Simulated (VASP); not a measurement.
**GaN: single point with r2SCAN**

Crystal: GaN.

```
CELL_PARAMETERS angstrom
0.00000 3.17717 2.72673
1.61800 0.00000 2.72673
1.61800 3.17717 0.00000
ATOMIC_POSITIONS crystal
Ga 0.00270 0.00270 0.99730
N 0.66400 0.66400 0.33600
```

```
Program             : VASP 6.6.1
Task                : single point
Functional          : r2SCAN
Potentials or basis : VASP PAW PBE potentials, release 64 (Ga_d, N)
Cutoff              : 520 eV
k mesh              : 10 × 10 × 10
Occupations         : gaussian, width 0.02 eV
Spin                : no spin polarisation
```

```
Pressure               : 1.0 GPa
Largest force          : 0.003 eV/Å
Band gap on the k mesh : 1.40 eV, indirect (least direct gap 2.08 eV)
```

Forces on the atoms (eV/Å):
```
Ga   0.000  0.000  0.003
N    0.000  0.000 -0.003
```

Stress tensor (GPa, compression positive):
```
 1.62  0.00  0.00
 0.00 -0.12  0.00
 0.00  0.00  1.50
```

Levels at points of the mesh, in eV from the valence-band top:
| k point | band 7 | band 8 | band 9 | band 10 | band 11 | band 12 |
| --- | --- | --- | --- | --- | --- | --- |
| (0.00, 0.00, 0.00) | -1.29 | -0.83 | -0.68 | 1.40 | 10.89 | 11.02 |
| (0.50, 0.00, 0.00) | -6.88 | -2.60 | -0.96 | 3.82 | 6.61 | 9.44 |
| (0.50, 0.50, 0.00) | -7.17 | -2.73 | 0.00 | 4.79 | 8.19 | 8.96 |
| (0.50, 0.00, 0.50) | -4.87 | -1.06 | -0.63 | 3.98 | 7.15 | 10.30 |
| (0.00, 0.50, 0.50) | -6.19 | -3.08 | -1.98 | 2.92 | 5.22 | 11.59 |

Run time: 8.2 min on 1 thread of AMD EPYC 7R43 64-Core Processor (Zen 3), on a shared host, peak memory 0.18 GiB.

Caveat: the PAW data sets were made with another functional, which shifts forces and pressure a little. r2SCAN opens gaps a little over a GGA but as a rule still falls short of measured ones.
